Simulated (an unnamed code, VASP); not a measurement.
## MgCd2SeS2: VASP beside the unnamed code

```
CELL_PARAMETERS angstrom
5.16524 0.00000 0.00000
0.00000 5.16524 0.00000
0.00000 0.00000 5.51138
ATOMIC_POSITIONS crystal
Mg 0.00000 0.00000 0.50000
Cd 0.50000 0.50000 0.25763
Cd 0.50000 0.50000 0.74237
Se 0.00000 0.00000 0.00000
S 0.00000 0.50000 0.00000
S 0.50000 0.00000 0.00000
```

Change from the starting cell: species swapped into the LaAl2BRu2 type (P4/mmm, No. 123).

Alike in both runs: functional PBE; k mesh 8 × 8 × 6; occupations gaussian, width 0.1 eV; no spin polarisation.

The unnamed code relaxed the structure, and its values are those at the end. VASP's run is a single point on that final structure, the one shown.

|  | VASP | unnamed code |
| --- | --- | --- |
| version | VASP 6.6.1 | unnamed code |
| potentials or method | VASP PAW PBE potentials, release 64 (Mg, Cd, Se, S) | scalar-relativistic, plane waves, PAW |
| plane-wave cutoff (eV) | 520 | 420 |
| valence electrons in the cell | 44 | 78 |

|  | VASP | unnamed code | unnamed code less VASP |
| --- | --- | --- | --- |
| gap on the k mesh at the Fermi level (eV) | none | none | - |
| pressure (GPa) | 0.1 | 0.0 | -0.11 |

A gap of «none» marks a metal or a gap that the smearing closes. VASP's potentials hold 44 valence electrons a cell and the unnamed code's 78, so a difference there can come from the potentials and not from the codes.

Time and hardware:

|  | VASP | unnamed code |
| --- | --- | --- |
| wall time | not given | 285 s |
| run on | 1 core | 1 thread |
| processor | Intel Xeon Platinum 8488C (Sapphire Rapids) | Arm Neoverse V1 |
| launch command | `mpirun -np 1 vasp_std > vasp.out` | `dft run input.yaml --threads 1 --pin off --max-ram 2560MiB --backend cpu --events-out ev --progress --plain --runs-dir out` |

Each time is that of a single run on a host shared with other jobs, which can slow it. The unnamed code's time covers its whole relaxation, of 9 steps. The unnamed code was a development build. These times show the scale of the cost.
